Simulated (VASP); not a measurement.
# SrO (P6_3mc) in VASP: notebook, part 2 of 3

VASP 6.6.1. Earlier steps stand in the parts before.

## 3. Relaxation of cell and atoms, PBEsol

INCAR

```
PREC = Accurate ; ENCUT = 700
EDIFF = 1E-7 ; ISMEAR = 0
SIGMA = 0.01 ; LREAL = F
LASPH = T ; NELM = 120
ALGO = Normal ; ISIF = 3
LWAVE = F ; LCHARG = F
GGA = PS ; IBRION = 2
NSW = 80 ; EDIFFG = -0.01
ISYM = -1 ; GGA_COMPAT = F
NELMIN = 4
```

KPOINTS

```
explicit points
24
Reciprocal
  0.12500000   0.12500000   0.16666667 2
  0.12500000   0.12500000   0.50000000 2
  0.12500000   0.12500000   0.83333333 2
  0.12500000   0.37500000   0.16666667 2
  0.12500000   0.37500000   0.50000000 2
  0.12500000   0.37500000   0.83333333 2
  0.12500000   0.62500000   0.16666667 2
  0.12500000   0.62500000   0.50000000 2
  0.12500000   0.62500000   0.83333333 2
  0.12500000   0.87500000   0.16666667 2
  0.12500000   0.87500000   0.50000000 2
  0.12500000   0.87500000   0.83333333 2
  0.37500000   0.12500000   0.16666667 2
  0.37500000   0.12500000   0.50000000 2
  0.37500000   0.12500000   0.83333333 2
  0.37500000   0.37500000   0.16666667 2
  0.37500000   0.37500000   0.50000000 2
  0.37500000   0.37500000   0.83333333 2
  0.37500000   0.62500000   0.16666667 2
  0.37500000   0.62500000   0.50000000 2
  0.37500000   0.62500000   0.83333333 2
  0.37500000   0.87500000   0.16666667 2
  0.37500000   0.87500000   0.50000000 2
  0.37500000   0.87500000   0.83333333 2
```

POSCAR

```
SrO
1.0
    4.2754662700      0.0000000000      0.0000000000
   -2.1377331300      3.7026624000      0.0000000000
    0.0000000000      0.0000000000      5.1555949900
Sr O
2 2
Direct
    0.3333333333      0.6666666667      0.9381277000
    0.6666666667      0.3333333333      0.4381277000
    0.3333333333      0.6666666667      0.4368723000
    0.6666666667      0.3333333333      0.9368723000
```

Potentials or basis: VASP PAW PBE potentials, release 64 (Sr_sv, O).

Launch:

```bash
> cat potpaw_PBE.64/Sr_sv/POTCAR potpaw_PBE.64/O/POTCAR > POTCAR
> mpirun -np 1 vasp_std > vasp.out
```

OUTCAR:

```text
PREC = Accurate
   ENCUT = 700
   EDIFF = 1E-7
   ISMEAR = 0
   LREAL = F
   LASPH = T
   NELM = 120
   ISIF = 3
   GGA = PS
   IBRION = 2
   NSW = 80
   EDIFFG = -0.01
   ISYM = -1
   NELMIN = 4

 ion  position               nearest neighbor table
   1  0.333  0.667  0.938-   4 2.47   4 2.47   4 2.47   3 2.57   3 2.58   2 3.57   2 3.57   2 3.57
                             2 3.57   2 3.57   2 3.57
   2  0.667  0.333  0.438-   3 2.47   3 2.47   3 2.47   4 2.57   4 2.58   1 3.57   1 3.57   1 3.57
                             1 3.57   1 3.57   1 3.57
   3  0.333  0.667  0.437-   2 2.47   2 2.47   2 2.47   1 2.57   1 2.58
   4  0.667  0.333  0.937-   1 2.47   1 2.47   1 2.47   2 2.57   2 2.58

IMPORTANT INFORMATION: All symmetrisations will be switched off!
NOSYMM: (Re-)initialisation of all symmetry stuff for point group C_1.

----------------------------------------------------------------------------------------

                                     Primitive cell

  volume of cell :      81.6162

  direct lattice vectors                    reciprocal lattice vectors
     4.275466270  0.000000000  0.000000000     0.233892618  0.135037966  0.000000000
    -2.137733130  3.702662400  0.000000000     0.000000000  0.270075932  0.000000000
     0.000000000  0.000000000  5.155594990     0.000000000  0.000000000  0.193964034

  length of vectors
     4.275466270  4.275466265  5.155594990     0.270075932  0.270075932  0.193964034

  position of ions in fractional coordinates (direct lattice)
     0.333333333  0.666666667  0.938127700
     0.666666667  0.333333333  0.438127700
     0.333333333  0.666666667  0.436872300
     0.666666667  0.333333333  0.936872300

  ion indices of the primitive-cell ions
   primitive index   ion index
                 1           1
                 2           2
                 3           3
                 4           4

----------------------------------------------------------------------------------------

 KPOINTS: explicit points

Read explicit list of k-points.

 Found     24 k-points:

 Following reciprocal coordinates:
            Coordinates               Weight
  0.125000  0.125000  0.166667      0.041667
  0.125000  0.125000  0.500000      0.041667
  0.125000  0.125000  0.833333      0.041667
  0.125000  0.375000  0.166667      0.041667
  0.125000  0.375000  0.500000      0.041667
  0.125000  0.375000  0.833333      0.041667
[... 16 lines left out ...]
  0.375000  0.875000  0.500000      0.041667
  0.375000  0.875000  0.833333      0.041667
   k-points           NKPTS =     24   k-points in BZ     NKDIM =     24   number of bands    NBANDS=     20
   number of dos      NEDOS =    301   number of ions     NIONS =      4
   total plane-waves  NPLWV =  76800
   dimension x,y,z NGX =    40 NGY =   40 NGZ =   48
   dimension x,y,z NGXF=    80 NGYF=   80 NGZF=   96
   ions per type =               2   2
   NGX,Y,Z   is equivalent  to a cutoff of  15.55, 15.55, 15.48 a.u.
   NGXF,Y,Z  is equivalent  to a cutoff of  31.11, 31.11, 30.96 a.u.
 SYSTEM =  unknown system
   PREC   = accura    normal or accurate (medium, high low for compatibility)
   ISTART =      0    job   : 0-new  1-cont  2-samecut
   ICHARG =      2    charge: 1-file 2-atom 10-const
   ISPIN  =      1    spin polarized calculation?
   LNONCOLLINEAR =      F non collinear calculations
   LSORBIT =      F    spin-orbit coupling
   LASPH  =      T    aspherical Exc in radial PAW
   ENCUT  =  700.0 eV  51.45 Ry    7.17 a.u.   9.22  9.22 11.12*2*pi/ulx,y,z
   NELM   =    120;   NELMIN=  4; NELMDL= -5     # of ELM steps
   EDIFF  = 0.1E-06   stopping-criterion for ELM
   LREAL  =      F    real-space projection
   EDIFFG = -.1E-01   stopping-criterion for IOM
   NSW    =     80    number of steps for IOM
   IBRION =      2    ionic relax: 0-MD 1-quasi-New 2-CG
   NFREE  =      1    steps in history (QN), initial steepest desc. (CG)
   ISIF   =      3    stress and relaxation
   ISYM   =     -1    0-nonsym 1-usesym 2-fastsym
   POTIM  = 0.5000    time-step for ionic-motion
   TEBEG  =    0.0;   TEEND  =   0.0 temperature during run
   PSTRESS=    0.0 pullay stress
   NELECT =      32.0000    total number of electrons
   NUPDOWN=      -1.0000    fix difference up-down
   EMIN   =  10.00;   EMAX   =-10.00  energy-range for DOS
   EFERMI =   0.00;   METHOD = LEGACY
   ISMEAR =     0;   SIGMA  =   0.01  broadening in eV -4-tet -1-fermi 0-gaus
   EFERMI_NEDOS =   21; number of points for ismear=-14 and -15
   IALGO  =     38    algorithm
   IMIX   =      4    mixing-type and parameters
     AMIX     =   0.40;   BMIX     =  1.00
     AMIX_MAG =   1.60;   BMIX_MAG =  1.00
  volume/ion in A,a.u.               =      20.40       137.69
  Fermi-wavevector in a.u.,A,eV,Ry     =   1.198209  2.264287 19.533960  1.435706
  Thomas-Fermi vector in A             =   2.334104
   LORBIT       =      0    0 simple, 1 ext, 2 COOP (PROOUT), +10 PAW based schemes
   GGA     = PS    functional components
   LHFCALC =     F    Hartree Fock is set to
   AEXX    =    0.0000 exact exchange contribution
   IVDW    =     0    specifies the selected vdW correction
   LEPSILON=     F    determine dielectric tensor
   LRPA    =     F    only Hartree local field effects (RPA)
 conjugate gradient relaxation of ions
 non-spin polarized calculation
 Gauss-broadening in eV      SIGMA  =   0.01
  energy-cutoff  :      700.00
  volume of cell :       81.62
 maximum number of plane-waves:      3458
 NGX is ok and might be reduce to    40

--------------------------------------- Ionic step        1  -------------------------------------------

 number of electron      32.0000002 magnetization

 Free energy of the ion-electron system (eV)
  ---------------------------------------------------
  ext. energy  EPLUGINS =         0.00000000
  ---------------------------------------------------
  free energy    TOTEN  =       -24.98815852 eV

  energy without entropy =      -24.98815852  energy(sigma->0) =      -24.98815852

------------------------ aborting loop because EDIFF is reached ----------------------------------------

  FORCE on cell =-STRESS in cart. coord.  units (eV):
  Direction    XX          YY          ZZ          XY          YZ          ZX
  --------------------------------------------------------------------------------------
  -------------------------------------------------------------------------------------
  Total       -0.7721773     -0.7712778     -0.8923636      0.0007602      0.0000036      0.0000022
  in kB      -15.1583258    -15.1406664    -17.5176573      0.0149232      0.0000702      0.0000436
  external PRESSURE =     -15.9388832 kB  Pullay stress =       0.0000000 kB

 VOLUME and BASIS-vectors are now :
 -----------------------------------------------------------------------------
  energy-cutoff  :      700.00
  volume of cell :       81.62
      direct lattice vectors                 reciprocal lattice vectors
     4.275466270  0.000000000  0.000000000     0.233892618  0.135037966  0.000000000
    -2.137733130  3.702662400  0.000000000     0.000000000  0.270075932  0.000000000
     0.000000000  0.000000000  5.155594990     0.000000000  0.000000000  0.193964034
[... 115 lines left out ...]
 POSITION                                       TOTAL-FORCE (eV/Angst)
 -----------------------------------------------------------------------------------
      0.00004      2.45177      4.79842         0.000392     -0.000224     -0.012477
      2.12328      1.22592      2.24075        -0.000391      0.000224     -0.012477
      0.00004      2.45177      2.23518         0.000477     -0.000274      0.012477
      2.12328      1.22592      4.79285        -0.000478      0.000274      0.012477
 -----------------------------------------------------------------------------------
    total drift:                               -0.000000     -0.000000      0.000008

  FREE ENERGIE OF THE ION-ELECTRON SYSTEM (eV)
  ---------------------------------------------------
  free  energy   TOTEN  =       -24.9971487504 eV

  energy  without entropy=      -24.9971487504  energy(sigma->0) =      -24.99714875

--------------------------------------- Ionic step        5  -------------------------------------------

 number of electron      32.0000002 magnetization

 Free energy of the ion-electron system (eV)
  ---------------------------------------------------
  ext. energy  EPLUGINS =         0.00000000
  ---------------------------------------------------
  free energy    TOTEN  =       -24.99717676 eV

  energy without entropy =      -24.99717676  energy(sigma->0) =      -24.99717676

 E-fermi :   0.5728     XC(G=0):  -9.2690

 val. band max:        0.5020444658   @ k =   0.3750   0.3750   0.1667
 cond. band min:       3.9557703399   @ k =   0.1250   0.8750   0.8333
 fundamental gap:      3.4537258742
 Fermi energy:         0.5728204152

 k-point     1 :       0.1250    0.1250    0.1667
  band No.  band energies     occupation
      1     -31.4880      2.00000
      2     -31.3583      2.00000
      3     -15.1079      2.00000
      4     -14.9849      2.00000
      5     -13.8202      2.00000
      6     -13.7474      2.00000
[... 12 lines left out ...]
     19       7.0240      0.00000
     20       7.7149      0.00000
[... 549 lines left out ...]
 POSITION                                       TOTAL-FORCE (eV/Angst)
 -----------------------------------------------------------------------------------
      0.00006      2.45151      4.79864         0.000173     -0.000099     -0.009968
      2.12304      1.22581      2.24055        -0.000172      0.000099     -0.009968
      0.00006      2.45151      2.23610         0.000297     -0.000171      0.009968
      2.12304      1.22581      4.79419        -0.000297      0.000171      0.009968
 -----------------------------------------------------------------------------------
    total drift:                                0.000001      0.000001     -0.000015

  FREE ENERGIE OF THE ION-ELECTRON SYSTEM (eV)
  ---------------------------------------------------
  free  energy   TOTEN  =       -24.9971767601 eV

  energy  without entropy=      -24.9971767601  energy(sigma->0) =      -24.99717676

 reached required accuracy - stopping structural energy minimisation
```

Wall time 96 s (1 thread of Intel Xeon 6975P-C (Granite Rapids), shared host); peak memory 0.3 GiB.

What came out:

```yaml
Free_energy: -24.9972 eV
Relaxed_volume: 19.97 Å³/atom
Relaxed_cell: a = 4.246 Å, b = 4.246 Å, c = 5.116 Å, α = 90.00°, β = 90.00°, γ = 120.00°
Space_group_after_relaxing_to_0.1_Å: P6_3/mmc (No. 194)
Energy_gained_by_relaxing: 2.3 meV/atom
Ionic_steps: 5
Pressure_after_relaxing: 0.0 GPa
Largest_force_after_relaxing: 0.010 eV/Å
Band_gap_on_the_k_mesh: 3.45 eV (least direct gap 3.70 eV)
```

Forces in eV/Å, atoms in the order of the input:
```
Sr   0.000  0.000 -0.010
Sr   0.000  0.000 -0.010
O    0.000  0.000  0.010
O    0.000  0.000  0.010
```

Step by step:
```csv
step,energy change (eV),largest force (eV/Å),pressure (GPa),volume (Å³)
1,0.0000,0.0124,-1.59,81.62
2,-0.0078,0.0124,0.60,79.24
3,-0.0090,0.0125,0.00,79.85
4,-0.0090,0.0125,-0.03,79.89
5,-0.0090,0.0100,-0.03,79.89
```

Final structure:
```
Sr O
1.0
     4.24614    0.00003    0.00000
    -2.12305    3.67729    0.00000
     0.00000    0.00000    5.11618
Sr O
2 2
Direct
  0.33334 0.66666 0.93793
  0.66666 0.33334 0.43793
  0.33334 0.66666 0.43707
  0.66666 0.33334 0.93707
```

Levels at points of the mesh, in eV from the valence-band top:
```tsv
k point	band 14	band 15	band 16	band 17	band 18	band 19
(0.12, 0.12, 0.17)	-0.56	-0.39	-0.28	4.09	5.64	6.52
```

Caveat: the PAW data sets were made with another functional, which shifts forces and pressure a little; a shifted mesh leaves out Γ, where band edges can lie.

(Continued in part 3 of 3.)
